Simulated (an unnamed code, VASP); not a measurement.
## AgRh4 in VASP and in the unnamed code

The input INCAR:

```
  PREC = Accurate
  ENCUT = 500
  EDIFF = 1E-6
  ISMEAR = 0
  SIGMA = 0.1
  LREAL = False
  LASPH = True
  NELM = 200
  ALGO = Normal
  ISIF = 2
  LWAVE = False
  LCHARG = False
  ISPIN = 2
  MAGMOM = 0 1 1 1 1
  LORBIT = 11
  LMAXMIX = 4
  GGA = PE
  NBANDS = 48
  GGA_COMPAT = False
```

KPOINTS

```
regular mesh
0
Gamma
  4 4 4
```

POSCAR

```
AgRh4
1.0
   -2.8673500267      2.8673500267      2.8673500267
    2.8673500267     -2.8673500267      2.8673500267
    2.8673500267      2.8673500267     -2.8673500267
Ag Rh
1 4
Direct
    0.0000000000      0.0000000000      0.0000000000
    0.0000000000      0.0000000000      0.5000000000
    0.0000000000      0.5000000000      0.0000000000
    0.5000000000      0.0000000000      0.0000000000
    0.5000000000      0.5000000000      0.5000000000
```

Input for the unnamed code:

```yaml
crystal:
  lattice:
    - [-2.8673500267, 2.8673500267, 2.8673500267]
    - [2.8673500267, -2.8673500267, 2.8673500267]
    - [2.8673500267, 2.8673500267, -2.8673500267]
  atoms:
    - { symbol: Ag, position: [0.0, 0.0, 0.0] }
    - { symbol: Rh, position: [0.0, 0.0, 0.5], spin: 1.0 }
    - { symbol: Rh, position: [0.0, 0.5, 0.0], spin: 1.0 }
    - { symbol: Rh, position: [0.5, 0.0, 0.0], spin: 1.0 }
    - { symbol: Rh, position: [0.5, 0.5, 0.5], spin: 1.0 }
basis:
  ecutwfc: 420
kpoints:
  mp_grid: { grid: [4, 4, 4] }
hamiltonian:
  xc: pbe
scf:
  occupations: { method: gaussian, width: 0.1 }
  lower_state_search: "off"
output:
  forces: true
  stress: true
  eigenvalues: true
  populations: true
magnetization:
  spin_polarized: true
```

Change from the starting cell: species swapped into the MnGa4 type (Im-3m, No. 229).

Alike in both runs: task single point; functional PBE; k mesh 4 × 4 × 4; occupations gaussian, width 0.1 eV; collinear spin.

|  | VASP | unnamed code |
| --- | --- | --- |
| version | VASP 6.6.1 | unnamed code |
| potentials or method | VASP PAW PBE potentials, release 64 (Ag, Rh_pv) | scalar-relativistic, plane waves, PAW |
| plane-wave cutoff (eV) | 500 | 420 |
| valence electrons in the cell | 71 | 87 |

|  | VASP | unnamed code | unnamed code less VASP |
| --- | --- | --- | --- |
| gap on the k mesh at the Fermi level (eV) | none | none | - |
| pressure (GPa) | 0.0 | 0.1 | +0.09 |
| net moment per atom (μB) | 0.00 | 0.00 | 0.000 |

A gap of «none» marks a metal or a gap that the smearing closes. VASP's potentials hold 71 valence electrons a cell and the unnamed code's 87, so a difference there can come from the potentials and not from the codes. The unnamed code's warnings: seeded moment not kept.

The k mesh is coarse, so the values compare programs but aren't converged.

Run times:

|  | VASP | unnamed code |
| --- | --- | --- |
| wall time | not given | 13 s |
| run on | 1 core | 1 thread |
| processor | Intel Xeon 8259CL | AMD EPYC 7R13 (Zen 3) |
| launch command | `mpirun -np 1 vasp_std > vasp.out` | `dft run input.yaml --threads 1 --pin off --max-ram 2560MiB --backend cpu --events-out ev --progress --plain --runs-dir out` |

Each run was timed once on a host shared with other jobs, which can slow it. A run may also have computed things that aren't shown. The unnamed code was a development build. These times show the scale of the cost.
